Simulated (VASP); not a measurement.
# Si (Fd-3m) in VASP: single point with LDA

Aim: the single point of Si with LDA.

Program: VASP 6.6.1. These are calculated values, not measurements. Logs are shortened: lines on timing, memory, paths and dates and some standing lists are left out, and cuts for length are marked.

## (1) The cell of the first run

It takes space group Fd-3m (No. 227, cubic). The conventional cell has a = 5.401 Å, b = 5.401 Å, c = 5.401 Å, α = 90.00°, β = 90.00°, γ = 90.00°. Within 3.1 Å of Si (site symmetry -43m) lie 4 Si at 2.34 Å.

## (2) Single point, LDA

The input, INCAR:

```
SYSTEM = Si
PREC     = Accurate       ! precision mode
ENCUT    = 500            ! plane-wave cutoff, eV
EDIFF    = 1E-6           ! SCF threshold, eV
ISMEAR   = 0              ! smearing method
SIGMA    = 0.02           ! smearing width, eV
LREAL    = .False.        ! projectors in reciprocal space
LASPH    = .True.         ! aspherical terms in the spheres
NELM     = 120            ! most SCF steps
ALGO     = Normal         ! electronic algorithm
ISIF     = 2              ! what is computed and relaxed
LWAVE    = .False.        ! write WAVECAR
LCHARG   = .False.        ! write CHGCAR
NBANDS   = 11             ! bands
GGA_COMPAT= .False.
```

The input, KPOINTS:

```
regular mesh
0
Gamma
  12 12 12
  0 0 0
```

The input, POSCAR:

```
Si
1.0
    0.0000000000      2.7007329251      2.7007329251
    2.7007329251      0.0000000000      2.7007329251
    2.7007329251      2.7007329251      0.0000000000
Si
2
Direct
    0.0000000000      0.0000000000      0.0000000000
    0.2500000000      0.2500000000      0.2500000000
```

Potentials or basis: VASP PAW LDA potentials, release 64 (Si).

Run with:

```
> cat potpaw_LDA.64/Si/POTCAR > POTCAR
> mpirun -np 1 vasp_std > vasp.out
```

OUTCAR:

```text
SYSTEM = Si
   PREC = Accurate
   ENCUT = 500
   EDIFF = 1E-6
   ISMEAR = 0
   LREAL = .False.
   LASPH = .True.
   NELM = 120
   ISIF = 2

 ion  position               nearest neighbor table
   1  0.000  0.000  0.000-   2 2.34   2 2.34   2 2.34   2 2.34
   2  0.250  0.250  0.250-   1 2.34   1 2.34   1 2.34   1 2.34

  LATTYP: Found a face centered cubic cell.
 ALAT       =     5.4014658502

  Lattice vectors:

 A1 = (   0.0000000000,   2.7007329251,   2.7007329251)
 A2 = (   2.7007329251,   0.0000000000,   2.7007329251)
 A3 = (   2.7007329251,   2.7007329251,   0.0000000000)

Analysis of symmetry for initial positions (statically):
=====================================================================
 Subroutine PRICEL returns:
 Original cell was already a primitive cell.

 Routine SETGRP: Setting up the symmetry group for a
 face centered cubic supercell.

 Subroutine GETGRP returns: Found 48 space group operations
 (whereof 24 operations were pure point group operations)
 out of a pool of 48 trial point group operations.

The static configuration has the point symmetry T_d .
 The point group associated with its full space group is O_h .

Analysis of symmetry for dynamics (positions and initial velocities):
=====================================================================
 Subroutine PRICEL returns:
 Original cell was already a primitive cell.

 Routine SETGRP: Setting up the symmetry group for a
 face centered cubic supercell.

 Subroutine GETGRP returns: Found 48 space group operations
 (whereof 24 operations were pure point group operations)
 out of a pool of 48 trial point group operations.

The dynamic configuration has the point symmetry T_d .
 The point group associated with its full space group is O_h .

 Subroutine INISYM returns: Found 48 space group operations
 (whereof 24 operations are pure point group operations),
 and found     1 'primitive' translations

----------------------------------------------------------------------------------------

                                     Primitive cell

  volume of cell :      39.3981

  direct lattice vectors                    reciprocal lattice vectors
     0.000000000  2.700732925  2.700732925    -0.185134930  0.185134930  0.185134930
     2.700732925  0.000000000  2.700732925     0.185134930 -0.185134930  0.185134930
     2.700732925  2.700732925  0.000000000     0.185134930  0.185134930 -0.185134930

  length of vectors
     3.819413131  3.819413131  3.819413131     0.320663104  0.320663104  0.320663104

  position of ions in fractional coordinates (direct lattice)
     0.000000000  0.000000000  0.000000000
     0.250000000  0.250000000  0.250000000

  ion indices of the primitive-cell ions
   primitive index   ion index
                 1           1
                 2           2

----------------------------------------------------------------------------------------

 KPOINTS: regular mesh

Automatic generation of k-mesh.
 Grid dimensions read from file:
 generate k-points for:   12   12   12

 Generating k-lattice:

  Cartesian coordinates                     Fractional coordinates (reciprocal lattice)
    -0.015427911  0.015427911  0.015427911     0.083333333  0.000000000  0.000000000
     0.015427911 -0.015427911  0.015427911     0.000000000  0.083333333  0.000000000
     0.015427911  0.015427911 -0.015427911     0.000000000  0.000000000  0.083333333

  Length of vectors
     0.026721925  0.026721925  0.026721925

  Shift w.r.t. Gamma in fractional coordinates (k-lattice)
     0.000000000  0.000000000  0.000000000

 Subroutine IBZKPT returns following result:
 ===========================================

 Found     72 irreducible k-points:

 Following reciprocal coordinates:
            Coordinates               Weight
  0.000000  0.000000  0.000000      1.000000
  0.083333  0.000000  0.000000      8.000000
  0.166667  0.000000  0.000000      8.000000
  0.250000  0.000000  0.000000      8.000000
  0.333333  0.000000  0.000000      8.000000
  0.416667  0.000000  0.000000      8.000000
[... 16 lines left out ...]
  0.500000  0.166667  0.000000     24.000000
 -0.416667  0.166667  0.000000     24.000000
 [... further k-points ...]
   k-points           NKPTS =     72   k-points in BZ     NKDIM =     72   number of bands    NBANDS=     11
   number of dos      NEDOS =    301   number of ions     NIONS =      2
   total plane-waves  NPLWV =  21952
   dimension x,y,z NGX =    28 NGY =   28 NGZ =   28
   dimension x,y,z NGXF=    56 NGYF=   56 NGZF=   56
   ions per type =               2
   NGX,Y,Z   is equivalent  to a cutoff of  12.19, 12.19, 12.19 a.u.
   NGXF,Y,Z  is equivalent  to a cutoff of  24.37, 24.37, 24.37 a.u.
 SYSTEM =  Si
   PREC   = accura    normal or accurate (medium, high low for compatibility)
   ISTART =      0    job   : 0-new  1-cont  2-samecut
   ICHARG =      2    charge: 1-file 2-atom 10-const
   ISPIN  =      1    spin polarized calculation?
   LNONCOLLINEAR =      F non collinear calculations
   LSORBIT =      F    spin-orbit coupling
   LASPH  =      T    aspherical Exc in radial PAW
   ENCUT  =  500.0 eV  36.75 Ry    6.06 a.u.   6.96  6.96  6.96*2*pi/ulx,y,z
   NELM   =    120;   NELMIN=  2; NELMDL= -5     # of ELM steps
   EDIFF  = 0.1E-05   stopping-criterion for ELM
   LREAL  =      F    real-space projection
   EDIFFG = 0.1E-04   stopping-criterion for IOM
   NSW    =      0    number of steps for IOM
   IBRION =     -1    ionic relax: 0-MD 1-quasi-New 2-CG
   NFREE  =      0    steps in history (QN), initial steepest desc. (CG)
   ISIF   =      2    stress and relaxation
   ISYM   =      2    0-nonsym 1-usesym 2-fastsym
   POTIM  = 0.5000    time-step for ionic-motion
   TEBEG  =    0.0;   TEEND  =   0.0 temperature during run
   PSTRESS=    0.0 pullay stress
   NELECT =       8.0000    total number of electrons
   NUPDOWN=      -1.0000    fix difference up-down
   EMIN   =  10.00;   EMAX   =-10.00  energy-range for DOS
   EFERMI =   0.00;   METHOD = LEGACY
   ISMEAR =     0;   SIGMA  =   0.02  broadening in eV -4-tet -1-fermi 0-gaus
   EFERMI_NEDOS =   21; number of points for ismear=-14 and -15
   IALGO  =     38    algorithm
   IMIX   =      4    mixing-type and parameters
     AMIX     =   0.40;   BMIX     =  1.00
     AMIX_MAG =   1.60;   BMIX_MAG =  1.00
  volume/ion in A,a.u.               =      19.70       132.94
  Fermi-wavevector in a.u.,A,eV,Ry     =   0.962232  1.818355 12.597507  0.925891
  Thomas-Fermi vector in A             =   2.091673
   LORBIT       =      0    0 simple, 1 ext, 2 COOP (PROOUT), +10 PAW based schemes
   GGA     = CA    functional components
   LHFCALC =     F    Hartree Fock is set to
   AEXX    =    0.0000 exact exchange contribution
   IVDW    =     0    specifies the selected vdW correction
   LEPSILON=     F    determine dielectric tensor
   LRPA    =     F    only Hartree local field effects (RPA)
 non-spin polarized calculation
 Gauss-broadening in eV      SIGMA  =   0.02
  energy-cutoff  :      500.00
  volume of cell :       39.40
 maximum number of plane-waves:      1018
   NGX = 13   NGY = 13   NGZ = 13

 number of electron       8.0000001 magnetization

 Free energy of the ion-electron system (eV)
  ---------------------------------------------------
  ext. energy  EPLUGINS =         0.00000000
  ---------------------------------------------------
  free energy    TOTEN  =       -11.91969764 eV

  energy without entropy =      -11.91969764  energy(sigma->0) =      -11.91969764

 E-fermi :   6.0960     XC(G=0):  -9.6668

 val. band max:        5.9359402552   @ k =   0.0000   0.0000   0.0000
 cond. band min:       6.3775087424   @ k =   0.4167   0.4167   0.0000
 fundamental gap:      0.4415684872
 Fermi energy:         6.0959738636

 k-point     1 :       0.0000    0.0000    0.0000
  band No.  band energies     occupation
      1      -6.1325      2.00000
      2       5.9359      2.00000
      3       5.9359      2.00000
      4       5.9359      2.00000
      5       8.4670      0.00000
      6       8.4670      0.00000
      7       8.4670      0.00000
      8       9.3313      0.00000
      9      13.6722      0.00000
     10      13.6722      0.00000
     11      13.6827      0.00000

 k-point     2 :       0.0833    0.0000    0.0000
  band No.  band energies     occupation
      1      -6.0402      2.00000
      2       5.0670      2.00000
      3       5.7893      2.00000
      4       5.7893      2.00000
      5       8.5134      0.00000
      6       8.6821      0.00000
      7       8.6821      0.00000
      8       9.9863      0.00000
      9      13.3857      0.00000
     10      13.3857      0.00000
     11      14.0819      0.00000

 k-point     3 :       0.1667    0.0000    0.0000
  band No.  band energies     occupation
      1      -5.7661      2.00000
      2       3.5279      2.00000
      3       5.4784      2.00000
      4       5.4784      2.00000
      5       8.2503      0.00000
      6       9.1221      0.00000
      7       9.1221      0.00000
      8      11.3952      0.00000
      9      12.9992      0.00000
     10      12.9992      0.00000
     11      14.8516      0.00000

 k-point     4 :       0.2500    0.0000    0.0000
  band No.  band energies     occupation
      1      -5.3207      2.00000
      2       1.9636      2.00000
      3       5.1666      2.00000
      4       5.1666      2.00000
      5       7.9209      0.00000
      6       9.4120      0.00000
      7       9.4120      0.00000
      8      12.8334      0.00000
      9      13.1058      0.00000
     10      13.1058      0.00000
     11      14.7672      0.00000

 k-point     5 :       0.3333    0.0000    0.0000
  band No.  band energies     occupation
      1      -4.7334      2.00000
      2       0.5377      2.00000
      3       4.9251      2.00000
      4       4.9251      2.00000
      5       7.6511      0.00000
      6       9.4008      0.00000
      7       9.4008      0.00000
      8      13.6759      0.00000
      9      13.9056      0.00000
     10      13.9056      0.00000
     11      14.9723      0.00000
[... 211 lines left out ...]
 k-point    21 :       0.3333    0.1667    0.0000
  band No.  band energies     occupation
      1      -4.8137      2.00000
      2       1.4653      2.00000
      3       3.9062      2.00000
      4       4.1613      2.00000
      5       7.8196      0.00000
      6       9.9543      0.00000
      7      10.4118      0.00000
      8      10.9948      0.00000
      9      15.0176      0.00000
     10      15.0872      0.00000
     11      16.2356      0.00000

 k-point    22 :       0.4167    0.1667    0.0000
  band No.  band energies     occupation
      1      -4.1945      2.00000
      2       0.2096      2.00000
      3       3.4597      2.00000
      4       4.0782      2.00000
      5       7.8592      0.00000
      6      10.1669      0.00000
      7      10.8038      0.00000
      8      10.9254      0.00000
      9      15.7212      0.00000
     10      16.1401      0.00000
     11      16.7694      0.00000

 k-point    23 :       0.5000    0.1667    0.0000
  band No.  band energies     occupation
      1      -3.5960      2.00000
      2      -0.7450      2.00000
      3       3.1092      2.00000
      4       4.1346      2.00000
      5       7.8916      0.00000
      6      10.0113      0.00000
      7      10.5231      0.00000
      8      12.3122      0.00000
      9      15.2565      0.00000
     10      16.4170      0.00000
     11      17.6818      0.00000

 k-point    24 :      -0.4167    0.1667    0.0000
  band No.  band energies     occupation
      1      -3.4773      2.00000
      2      -0.9098      2.00000
      3       2.8900      2.00000
      4       4.3229      2.00000
      5       8.0445      0.00000
      6       9.9555      0.00000
      7      10.2933      0.00000
      8      13.8706      0.00000
      9      14.4281      0.00000
     10      14.7106      0.00000
     11      17.0343      0.00000

 [... further k-points ...]

------------------------ aborting loop because EDIFF is reached ----------------------------------------

  FORCE on cell =-STRESS in cart. coord.  units (eV):
  Direction    XX          YY          ZZ          XY          YZ          ZX
  --------------------------------------------------------------------------------------
  -------------------------------------------------------------------------------------
  Total        0.0178115      0.0178115      0.0178115     -0.0000000     -0.0000000     -0.0000000
  in kB        0.7243277      0.7243277      0.7243277     -0.0000000     -0.0000000     -0.0000000
  external PRESSURE =       0.7243277 kB  Pullay stress =       0.0000000 kB

 VOLUME and BASIS-vectors are now :
 -----------------------------------------------------------------------------
  energy-cutoff  :      500.00
  volume of cell :       39.40
      direct lattice vectors                 reciprocal lattice vectors
     0.000000000  2.700732925  2.700732925    -0.185134930  0.185134930  0.185134930
     2.700732925  0.000000000  2.700732925     0.185134930 -0.185134930  0.185134930
     2.700732925  2.700732925  0.000000000     0.185134930  0.185134930 -0.185134930

 POSITION                                       TOTAL-FORCE (eV/Angst)
 -----------------------------------------------------------------------------------
      0.00000      0.00000      0.00000        -0.000000     -0.000000     -0.000000
      1.35037      1.35037      1.35037         0.000000      0.000000      0.000000
 -----------------------------------------------------------------------------------
    total drift:                                0.000000      0.000000      0.000000

  FREE ENERGIE OF THE ION-ELECTRON SYSTEM (eV)
  ---------------------------------------------------
  free  energy   TOTEN  =       -11.9196976409 eV

  energy  without entropy=      -11.9196976409  energy(sigma->0) =      -11.91969764
```

Run time: 14 s. Hardware: 1 thread of Intel Xeon 8481C, shared host; peak memory 0.15 GiB.

Results:

```
Free energy            : -11.9197 eV
Pressure               : 0.1 GPa
Band gap on the k mesh : 0.44 eV (least direct gap 2.53 eV)
```

A k mesh can miss the band edges.
